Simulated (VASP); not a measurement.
# Ga4Sb3As (Amm2) in VASP: a series of runs

Runs on Ga4Sb3As. Level: PBE. Tasks: single point.

Everything below comes from runs of VASP 6.6.1. Logs are shortened: lines on timing, memory, paths and dates and some standing lists are left out, and cuts for length are marked.

## (1) The cell of the first run

It takes space group Amm2 (No. 38, orthorhombic). Conventional cell: a = 4.263 Å, b = 8.521 Å, c = 12.032 Å, α = 90.00°, β = 90.00°, γ = 90.00°. Within 3.3 Å of As (site symmetry mm2) lie 4 Ga at 2.50 to 2.55 Å. Sb (site symmetry m) has 4 Ga at 2.61 to 2.67 Å within 3.4 Å. Sb (site symmetry mm2) has 4 Ga at 2.61 to 2.65 Å within 3.4 Å. Within 3.4 Å of Ga (site symmetry mm2) lie 2 As at 2.55 Å and 2 Sb at 2.67 Å. Ga (site symmetry m) has 1 As at 2.50 Å and 3 Sb at 2.64 to 2.65 Å within 3.3 Å. Ga (site symmetry mm2) has 4 Sb at 2.61 Å within 3.4 Å.

## (2) Single point, PBE

File INCAR:

```
  PREC = Accurate
  ENCUT = 520
  EDIFF = 1E-6
  ISMEAR = -1
  SIGMA = 0.02
  LREAL = False
  LASPH = True
  NELM = 60
  ALGO = Normal
  ISIF = 2
  LWAVE = False
  LCHARG = False
  GGA = PE
  NBANDS = 46
```

File KPOINTS:

```
Automatic mesh
0
Gamma
  6 4 4
```

File POSCAR:

```
Ga4Sb3As
1.0
    4.2625239654      0.0000000000      0.0000000000
    0.0000000000      4.2603505796      6.0160030849
    0.0000000000     -4.2603505796      6.0160030849
As Sb Ga
1 3 4
Direct
    0.0000000000      0.0000215105      0.0000215105
    0.5000000000      0.0001433446      0.4996258943
    0.5000000000      0.4996258943      0.0001433446
    0.0000000000      0.5006397923      0.5006397923
    0.5000000000      0.8835760496      0.8835760496
    0.0000000000      0.8809965209      0.3601398896
    0.0000000000      0.3601398896      0.8809965209
    0.5000000000      0.3748569982      0.3748569982
```

Potentials or basis: VASP PAW PBE potentials, release 64 (As, Sb, Ga_d).

On the command line:

```
> cat potpaw_PBE.64/As/POTCAR potpaw_PBE.64/Sb/POTCAR potpaw_PBE.64/Ga_d/POTCAR > POTCAR
> mpirun -np 1 vasp_std > vasp.out
```

OUTCAR:

```text
PREC = Accurate
   ENCUT = 520
   EDIFF = 1E-6
   ISMEAR = -1
   LREAL = False
   LASPH = True
   NELM = 60
   ISIF = 2
   GGA = PE

 ion  position               nearest neighbor table
   1  0.000  0.000  0.000-   6 2.50   7 2.50   5 2.55   5 2.55
   2  0.500  0.000  0.500-   8 2.61   6 2.64   6 2.64   5 2.67
   3  0.500  0.500  0.000-   8 2.61   7 2.64   7 2.64   5 2.67
   4  0.000  0.501  0.501-   8 2.61   8 2.61   6 2.65   7 2.65
   5  0.500  0.884  0.884-   1 2.55   1 2.55   3 2.67   2 2.67
   6  0.000  0.881  0.360-   1 2.50   2 2.64   2 2.64   4 2.65
   7  0.000  0.360  0.881-   1 2.50   3 2.64   3 2.64   4 2.65
   8  0.500  0.375  0.375-   2 2.61   3 2.61   4 2.61   4 2.61

  LATTYP: Found a base centered orthorhombic cell.
 ALAT       =     8.5207011592
 B/A-ratio  =     1.4120910879
 C/A-ratio  =     0.5002550712

  Lattice vectors:

 A1 = (   0.0000000000,   4.2603505796,  -6.0160030849)
 A2 = (   0.0000000000,   4.2603505796,   6.0160030849)
 A3 = (   4.2625239654,   0.0000000000,   0.0000000000)

Analysis of symmetry for initial positions (statically):
=====================================================================
 Subroutine PRICEL returns:
 Original cell was already a primitive cell.

 Routine SETGRP: Setting up the symmetry group for a
 base centered orthorhombic supercell.

 Subroutine GETGRP returns: Found  4 space group operations
 (whereof  4 operations were pure point group operations)
 out of a pool of  8 trial point group operations.

The static configuration has the point symmetry C_2v.

Analysis of symmetry for dynamics (positions and initial velocities):
=====================================================================
 Subroutine PRICEL returns:
 Original cell was already a primitive cell.

 Routine SETGRP: Setting up the symmetry group for a
 base centered orthorhombic supercell.

 Subroutine GETGRP returns: Found  4 space group operations
 (whereof  4 operations were pure point group operations)
 out of a pool of  8 trial point group operations.

The dynamic configuration has the point symmetry C_2v.

 Subroutine INISYM returns: Found  4 space group operations
 (whereof  4 operations are pure point group operations),
 and found     1 'primitive' translations

----------------------------------------------------------------------------------------

                                     Primitive cell
[... 102 lines left out ...]
   NELM   =     60;   NELMIN=  2; NELMDL= -5     # of ELM steps
   EDIFF  = 0.1E-05   stopping-criterion for ELM
   LREAL  =      F    real-space projection
   EDIFFG = 0.1E-04   stopping-criterion for IOM
   NSW    =      0    number of steps for IOM
   IBRION =     -1    ionic relax: 0-MD 1-quasi-New 2-CG
   NFREE  =      0    steps in history (QN), initial steepest desc. (CG)
   ISIF   =      2    stress and relaxation
   ISYM   =      2    0-nonsym 1-usesym 2-fastsym
   POTIM  = 0.5000    time-step for ionic-motion
   TEBEG  =    0.0;   TEEND  =   0.0 temperature during run
   PSTRESS=    0.0 pullay stress
   NELECT =      72.0000    total number of electrons
   NUPDOWN=      -1.0000    fix difference up-down
   EMIN   =  10.00;   EMAX   =-10.00  energy-range for DOS
   EFERMI =   0.00;   METHOD = LEGACY
   ISMEAR =    -1;   SIGMA  =   0.02  broadening in eV -4-tet -1-fermi 0-gaus
   EFERMI_NEDOS =   21; number of points for ismear=-14 and -15
   IALGO  =     38    algorithm
   IMIX   =      4    mixing-type and parameters
     AMIX     =   0.40;   BMIX     =  1.00
     AMIX_MAG =   1.60;   BMIX_MAG =  1.00
  volume/ion in A,a.u.               =      27.31       184.31
  Fermi-wavevector in a.u.,A,eV,Ry     =   1.130756  2.136819 17.396535  1.278609
  Thomas-Fermi vector in A             =   2.267453
   LORBIT       =      0    0 simple, 1 ext, 2 COOP (PROOUT), +10 PAW based schemes
   GGA     = PE    functional components
   LHFCALC =     F    Hartree Fock is set to
   AEXX    =    0.0000 exact exchange contribution
   IVDW    =     0    specifies the selected vdW correction
   LEPSILON=     F    determine dielectric tensor
   LRPA    =     F    only Hartree local field effects (RPA)
 non-spin polarized calculation
  energy-cutoff  :      520.00
  volume of cell :      218.50
 maximum number of plane-waves:      5912
 NGX is ok and might be reduce to    32
   NGX = 15   NGY = 27   NGZ = 27

 number of electron      72.0000002 magnetization

 Free energy of the ion-electron system (eV)
  ---------------------------------------------------
  ext. energy  EPLUGINS =         0.00000000
  ---------------------------------------------------
  free energy    TOTEN  =       -30.12333301 eV

  energy without entropy =      -30.12271132  energy(sigma->0) =      -30.12302217

 E-fermi :   4.6841     XC(G=0):  -9.1667

 val. band max:        4.6679161487   @ k =   0.0000   0.0000   0.0000
 cond. band min:       4.6952437740   @ k =   0.0000   0.0000   0.0000
 fundamental gap:      0.0273276253
 Fermi energy:         4.6840725945

 k-point     1 :       0.0000    0.0000    0.0000
  band No.  band energies     occupation
      1     -10.5241      2.00000
      2     -10.5019      2.00000
      3     -10.4811      2.00000
      4     -10.4531      2.00000
      5     -10.4441      2.00000
      6     -10.4069      2.00000
[... 1165 lines left out ...]
     45       9.7206      0.00000
     46      10.0260      0.00000

 [... further k-points ...]
[... 5 lines left out ...]
  --------------------------------------------------------------------------------------
  -------------------------------------------------------------------------------------
  Total        2.9586286      2.9825358      2.9289975      0.0000000      0.0000000      0.0000000
  in kB       21.6945587     21.8698614     21.4772846      0.0000000      0.0000000      0.0000000
  external PRESSURE =      21.6805682 kB  Pullay stress =       0.0000000 kB

 VOLUME and BASIS-vectors are now :
 -----------------------------------------------------------------------------
  energy-cutoff  :      520.00
  volume of cell :      218.50
      direct lattice vectors                 reciprocal lattice vectors
     4.262523965  0.000000000  0.000000000     0.234602787  0.000000000  0.000000000
     0.000000000  4.260350580  6.016003085     0.000000000  0.117361234  0.083111660
     0.000000000 -4.260350580  6.016003085     0.000000000 -0.117361234  0.083111660

 POSITION                                       TOTAL-FORCE (eV/Angst)
 -----------------------------------------------------------------------------------
      0.00000      0.00000      0.00026         0.000000      0.000000     -0.032043
      2.13126     -2.12797      3.00661         0.000000     -0.035750     -0.001022
      2.13126      2.12797      3.00661         0.000000      0.035750     -0.001022
      0.00000      0.00000      6.02370         0.000000      0.000000      0.031281
      2.13126      0.00000     10.63119         0.000000      0.000000      0.007107
      0.00000      2.21903      7.46668         0.000000     -0.001272     -0.003326
      0.00000     -2.21903      7.46668         0.000000      0.001272     -0.003326
      2.13126      0.00000      4.51028         0.000000      0.000000      0.002351
 -----------------------------------------------------------------------------------
    total drift:                                0.000000     -0.000000      0.000182

  FREE ENERGIE OF THE ION-ELECTRON SYSTEM (eV)
  ---------------------------------------------------
  free  energy   TOTEN  =       -30.1233330121 eV

  energy  without entropy=      -30.1227113223  energy(sigma->0) =      -30.12302217
```

OSZICAR:

```text
N       E                     dE             d eps       ncg     rms          rms(c)
DAV:   1     0.594882873136E+03    0.59488E+03   -0.32070E+04  2738   0.204E+03
DAV:   2     0.590201097055E+02   -0.53586E+03   -0.51908E+03  2788   0.552E+02
DAV:   3    -0.255583992192E+02   -0.84579E+02   -0.81980E+02  2984   0.157E+02
DAV:   4    -0.303072399019E+02   -0.47488E+01   -0.47141E+01  3142   0.385E+01
DAV:   5    -0.304361493731E+02   -0.12891E+00   -0.12876E+00  3392   0.636E+00    0.632E+00
DAV:   6    -0.301684629700E+02    0.26769E+00   -0.48711E-01  3524   0.740E+00    0.376E+00
DAV:   7    -0.301187236835E+02    0.49739E-01   -0.34461E-01  2874   0.326E+00    0.772E-01
DAV:   8    -0.301209029294E+02   -0.21792E-02   -0.67388E-02  3204   0.236E+00    0.165E-01
DAV:   9    -0.301226183805E+02   -0.17155E-02   -0.98609E-03  3280   0.827E-01    0.825E-02
DAV:  10    -0.301230375957E+02   -0.41922E-03   -0.98778E-04  3124   0.234E-01    0.473E-02
DAV:  11    -0.301233179916E+02   -0.28040E-03   -0.44108E-04  3114   0.835E-02    0.108E-02
DAV:  12    -0.301233275597E+02   -0.95681E-05   -0.28571E-05  3228   0.293E-02    0.830E-03
DAV:  13    -0.301233315661E+02   -0.40064E-05   -0.10511E-05  2408   0.168E-02    0.361E-03
DAV:  14    -0.301233326520E+02   -0.10859E-05   -0.12960E-06  2186   0.616E-03    0.124E-03
DAV:  15    -0.301233330121E+02   -0.36013E-06   -0.25766E-07  1710   0.314E-03
   1 F= -.30123333E+02 E0= -.30123022E+02  d E =-.621690E-03
```

It took 2.1 min on 1 thread of Intel Xeon Platinum 8481C at 2.70GHz (Sapphire Rapids), shared host; peak memory 0.46 GiB.

Results:

| Quantity | Value |
| --- | --- |
| Free energy | -30.1233 eV |
| Pressure | 2.2 GPa |
| Largest force | 0.036 eV/Å |
| Band gap on the k mesh | 0.03 eV, direct |

Forces on the atoms (eV/Å):
```
As   0.000  0.000 -0.032
Sb   0.000 -0.036 -0.001
Sb   0.000  0.036 -0.001
Sb   0.000  0.000  0.031
Ga   0.000  0.000  0.007
Ga   0.000 -0.001 -0.003
Ga   0.000  0.001 -0.003
Ga   0.000  0.000  0.002
```

Caveat: spin-orbit coupling is left out, which moves the levels of the heavy elements. A k mesh can miss the band edges.

## (3) Single point, PBE

This run uses another cell than the first one, of 28.41 Å³/atom, 1.040 times its volume.

File INCAR:

```
SYSTEM = Ga4Sb3As
ALGO     = Normal         ! electronic algorithm
EDIFF    = 1E-6           ! SCF threshold, eV
ENCUT    = 520            ! plane-wave cutoff, eV
GGA      = PE             ! functional
ISIF     = 2              ! what is computed and relaxed
ISMEAR   = -1             ! smearing method
LASPH    = .True.         ! aspherical terms in the spheres
LCHARG   = .False.        ! write CHGCAR
LREAL    = .False.        ! projectors in reciprocal space
LWAVE    = .False.        ! write WAVECAR
NBANDS   = 46             ! bands
NELM     = 80             ! most SCF steps
PREC     = Accurate       ! precision mode
SIGMA    = 0.02           ! smearing width, eV
```

File KPOINTS:

```
k-points
0
Gamma
  6 4 4
  0 0 0
```

File POSCAR:

```
Ga4Sb3As
1.0
    4.3197985558      0.0000000000      0.0000000000
    0.0000000000      4.3179791651      6.0932173238
    0.0000000000     -4.3179791651      6.0932173238
As Sb Ga
1 3 4
Direct
    0.0000000000     -0.0000285725     -0.0000285725
    0.5000000000      0.0003269359      0.4994424707
    0.5000000000      0.4994424707      0.0003269359
    0.0000000000      0.5007385670      0.5007385670
    0.5000000000      0.8833127444      0.8833127444
    0.0000000000      0.8810083147      0.3602212241
    0.0000000000      0.3602212241      0.8810083147
    0.5000000000      0.3749783156      0.3749783156
```

Potentials or basis: VASP PAW PBE potentials, release 64 (As, Sb, Ga_d).

On the command line:

```
> cat potpaw_PBE.64/As/POTCAR potpaw_PBE.64/Sb/POTCAR potpaw_PBE.64/Ga_d/POTCAR > POTCAR
> mpirun -np 1 vasp_std > vasp.out
```

OUTCAR:

```text
SYSTEM = Ga4Sb3As
   EDIFF = 1E-6
   ENCUT = 520
   GGA = PE
   ISIF = 2
   ISMEAR = -1
   LASPH = .True.
   LREAL = .False.
   NELM = 80
   PREC = Accurate

 ion  position               nearest neighbor table
   1  0.000  1.000  1.000-   6 2.54   7 2.54   5 2.59   5 2.59
   2  0.500  0.000  0.499-   8 2.64   6 2.67   6 2.67   5 2.71
   3  0.500  0.499  0.000-   8 2.64   7 2.67   7 2.67   5 2.71
   4  0.000  0.501  0.501-   8 2.65   8 2.65   6 2.68   7 2.68
   5  0.500  0.883  0.883-   1 2.59   1 2.59   3 2.71   2 2.71
   6  0.000  0.881  0.360-   1 2.54   2 2.67   2 2.67   4 2.68
   7  0.000  0.360  0.881-   1 2.54   3 2.67   3 2.67   4 2.68
   8  0.500  0.375  0.375-   2 2.64   3 2.64   4 2.65   4 2.65

  LATTYP: Found a base centered orthorhombic cell.
 ALAT       =     8.6359583302
 B/A-ratio  =     1.4111270784
 C/A-ratio  =     0.5002106762

  Lattice vectors:

 A1 = (   0.0000000000,   4.3179791651,  -6.0932173238)
 A2 = (   0.0000000000,   4.3179791651,   6.0932173238)
 A3 = (   4.3197985558,   0.0000000000,   0.0000000000)

Analysis of symmetry for initial positions (statically):
=====================================================================
 Subroutine PRICEL returns:
 Original cell was already a primitive cell.

 Routine SETGRP: Setting up the symmetry group for a
 base centered orthorhombic supercell.

 Subroutine GETGRP returns: Found  4 space group operations
 (whereof  4 operations were pure point group operations)
 out of a pool of  8 trial point group operations.

The static configuration has the point symmetry C_2v.

Analysis of symmetry for dynamics (positions and initial velocities):
=====================================================================
 Subroutine PRICEL returns:
 Original cell was already a primitive cell.

 Routine SETGRP: Setting up the symmetry group for a
 base centered orthorhombic supercell.

 Subroutine GETGRP returns: Found  4 space group operations
[... 133 lines left out ...]
   IMIX   =      4    mixing-type and parameters
     AMIX     =   0.40;   BMIX     =  1.00
     AMIX_MAG =   1.60;   BMIX_MAG =  1.00
  volume/ion in A,a.u.               =      28.41       191.75
  Fermi-wavevector in a.u.,A,eV,Ry     =   1.115952  2.108843 16.943993  1.245348
  Thomas-Fermi vector in A             =   2.252561
   LORBIT       =      0    0 simple, 1 ext, 2 COOP (PROOUT), +10 PAW based schemes
   GGA     = PE    functional components
   LHFCALC =     F    Hartree Fock is set to
   AEXX    =    0.0000 exact exchange contribution
   IVDW    =     0    specifies the selected vdW correction
   LEPSILON=     F    determine dielectric tensor
   LRPA    =     F    only Hartree local field effects (RPA)
 non-spin polarized calculation
  energy-cutoff  :      520.00
  volume of cell :      227.31
 maximum number of plane-waves:      6156
   NGX = 17   NGY = 27   NGZ = 27

 number of electron      72.0000043 magnetization

 Free energy of the ion-electron system (eV)
  ---------------------------------------------------
  ext. energy  EPLUGINS =         0.00000000
  ---------------------------------------------------
  free energy    TOTEN  =       -30.18327489 eV

  energy without entropy =      -30.18263626  energy(sigma->0) =      -30.18295557

 E-fermi :   4.2937     XC(G=0):  -8.9941

 val. band max:        4.2791840493   @ k =   0.0000   0.0000   0.0000
 cond. band min:       4.3037763644   @ k =   0.0000   0.0000   0.0000
 fundamental gap:      0.0245923150
 Fermi energy:         4.2937333912

 k-point     1 :       0.0000    0.0000    0.0000
  band No.  band energies     occupation
      1     -10.8347      2.00000
      2     -10.8181      2.00000
      3     -10.7993      2.00000
      4     -10.7751      2.00000
      5     -10.7669      2.00000
      6     -10.7196      2.00000
[... 1165 lines left out ...]
     45       9.2520      0.00000
     46       9.5471      0.00000

 [... further k-points ...]
[... 5 lines left out ...]
  --------------------------------------------------------------------------------------
  -------------------------------------------------------------------------------------
  Total        0.1153250      0.1068769      0.1062792      0.0000000      0.0000000      0.0000000
  in kB        0.8128558      0.7533098      0.7490970      0.0000000      0.0000000      0.0000000
  external PRESSURE =       0.7717542 kB  Pullay stress =       0.0000000 kB

 VOLUME and BASIS-vectors are now :
 -----------------------------------------------------------------------------
  energy-cutoff  :      520.00
  volume of cell :      227.31
      direct lattice vectors                 reciprocal lattice vectors
     4.319798556  0.000000000  0.000000000     0.231492276  0.000000000  0.000000000
     0.000000000  4.317979165  6.093217324     0.000000000  0.115794908  0.082058455
     0.000000000 -4.317979165  6.093217324     0.000000000 -0.115794908  0.082058455

 POSITION                                       TOTAL-FORCE (eV/Angst)
 -----------------------------------------------------------------------------------
      0.00000      0.00000     12.18609         0.000000      0.000000     -0.002821
      2.15990     -2.15517      3.04520         0.000000     -0.000915     -0.000049
      2.15990      2.15517      3.04520         0.000000      0.000915     -0.000049
      0.00000      0.00000      6.10222         0.000000      0.000000     -0.000017
      2.15990      0.00000     10.76443         0.000000      0.000000     -0.002733
      0.00000      2.24875      7.56308         0.000000     -0.001952      0.003768
      0.00000     -2.24875      7.56308         0.000000      0.001952      0.003768
      2.15990      0.00000      4.56965         0.000000      0.000000     -0.001868
 -----------------------------------------------------------------------------------
    total drift:                                0.000000     -0.000000     -0.000212

  FREE ENERGIE OF THE ION-ELECTRON SYSTEM (eV)
  ---------------------------------------------------
  free  energy   TOTEN  =       -30.1832748888 eV

  energy  without entropy=      -30.1826362576  energy(sigma->0) =      -30.18295557
```

OSZICAR:

```text
N       E                     dE             d eps       ncg     rms          rms(c)
DAV:   1     0.592633387441E+03    0.59263E+03   -0.31841E+04  2734   0.201E+03
DAV:   2     0.577539933667E+02   -0.53488E+03   -0.51769E+03  2788   0.548E+02
DAV:   3    -0.256289584858E+02   -0.83383E+02   -0.80820E+02  2946   0.156E+02
DAV:   4    -0.303349364992E+02   -0.47060E+01   -0.46664E+01  3168   0.384E+01
DAV:   5    -0.304715279786E+02   -0.13659E+00   -0.13636E+00  3354   0.649E+00    0.605E+00
DAV:   6    -0.302204608626E+02    0.25107E+00   -0.48738E-01  3464   0.710E+00    0.356E+00
DAV:   7    -0.301786733982E+02    0.41787E-01   -0.31944E-01  2900   0.300E+00    0.773E-01
DAV:   8    -0.301808387199E+02   -0.21653E-02   -0.61733E-02  3186   0.219E+00    0.153E-01
DAV:   9    -0.301824329530E+02   -0.15942E-02   -0.91400E-03  3150   0.770E-01    0.802E-02
DAV:  10    -0.301829625583E+02   -0.52961E-03   -0.11098E-03  3224   0.213E-01    0.453E-02
DAV:  11    -0.301832535011E+02   -0.29094E-03   -0.41558E-04  3182   0.746E-02    0.118E-02
DAV:  12    -0.301832704935E+02   -0.16992E-04   -0.27423E-05  3068   0.272E-02    0.709E-03
DAV:  13    -0.301832742461E+02   -0.37526E-05   -0.11341E-05  2414   0.177E-02    0.277E-03
DAV:  14    -0.301832748888E+02   -0.64273E-06   -0.93850E-07  1860   0.567E-03
   1 F= -.30183275E+02 E0= -.30182956E+02  d E =-.638631E-03
```

Run time: 2.1 min. Hardware: 1 thread of Intel Xeon Platinum 8481C at 2.70GHz (Sapphire Rapids), shared host; peak memory 0.47 GiB.

Results:

| Item | Value |
| --- | --- |
| Free energy | -30.1833 eV |
| Pressure | 0.1 GPa |
| Largest force | 0.004 eV/Å |
| Band gap on the k mesh | 0.02 eV, direct |

Forces on the atoms (eV/Å):
```
As   0.000  0.000 -0.003
Sb   0.000 -0.001  0.000
Sb   0.000  0.001  0.000
Sb   0.000  0.000  0.000
Ga   0.000  0.000 -0.003
Ga   0.000 -0.002  0.004
Ga   0.000  0.002  0.004
Ga   0.000  0.000 -0.002
```

Levels at points of the mesh, in eV from the valence-band top:
```csv
k point,band 34,band 35,band 36,band 37,band 38,band 39
"(0.00, 0.00, 0.00)",-0.66,-0.04,0.00,0.02,0.50,0.56
"(0.50, 0.00, 0.00)",-2.94,-1.42,-1.01,1.74,2.19,3.53
"(0.00, 0.50, 0.00)",-0.81,-0.50,-0.48,0.34,1.08,1.59
"(0.50, 0.50, 0.00)",-1.95,-1.80,-1.74,1.46,1.57,1.79
"(0.00, 0.50, 0.50)",-1.44,-1.21,-1.01,1.17,1.43,1.71
"(0.50, 0.50, 0.50)",-1.11,-1.10,-0.93,0.13,0.52,1.04
```

Caveat: spin-orbit coupling is left out, which moves the levels of the heavy elements. A k mesh can miss the band edges.
